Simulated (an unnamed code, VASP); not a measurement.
**Two plane-wave programs on Ti3H**

```
Ti H
1.0
     2.81935    0.00000    0.00000
    -0.93978    2.65811    0.00000
     0.00000    0.00000   21.32597
Ti H
3 1
Direct
  0.50000 0.50000 0.18756
  0.00000 0.00000 0.28927
  0.50000 0.50000 0.39041
  0.50000 0.50000 0.48748
```

Alike in both runs: task single point; functional PBE; k mesh 10 × 10 × 1; occupations gaussian, width 0.1 eV; no spin polarisation.

|  | VASP | unnamed code |
| --- | --- | --- |
| version | VASP 6.6.1 | unnamed code |
| potentials or method | VASP PAW PBE potentials, release 64 (Ti_sv, H) | scalar-relativistic, plane waves, PAW |
| plane-wave cutoff (eV) | 520 | 420 |
| valence electrons in the cell | 37 | 37 |

|  | VASP | unnamed code | unnamed code less VASP |
| --- | --- | --- | --- |
| gap on the k mesh at the Fermi level (eV) | none | none | - |
| rms of the force components (eV/Å) | 0.618 | 0.619 | +0.0004 |
| work function, face that differs most (eV) | 6.61 | 6.61 | +0.004 |

Atom by atom the forces differ by 0.004 eV/Å (rms over components). A gap of «none» marks a metal or a gap that the smearing closes.

Run times:

|  | VASP | unnamed code |
| --- | --- | --- |
| wall time | not given | 6.8 s |
| run on | 1 core | 1 thread |
| processor | AMD EPYC 7R13 (Zen 3) | Intel Xeon Platinum 8488C (Sapphire Rapids) |
| launch command | `mpirun -np 1 vasp_std > vasp.out` | `dft run input.yaml --threads 1 --pin off --max-ram 3072MiB --backend cpu --events-out ev --progress --plain --runs-dir out` |

Each run was timed once on a host shared with other jobs, which can slow it. A run may also have computed things that aren't shown. The unnamed code was a development build.
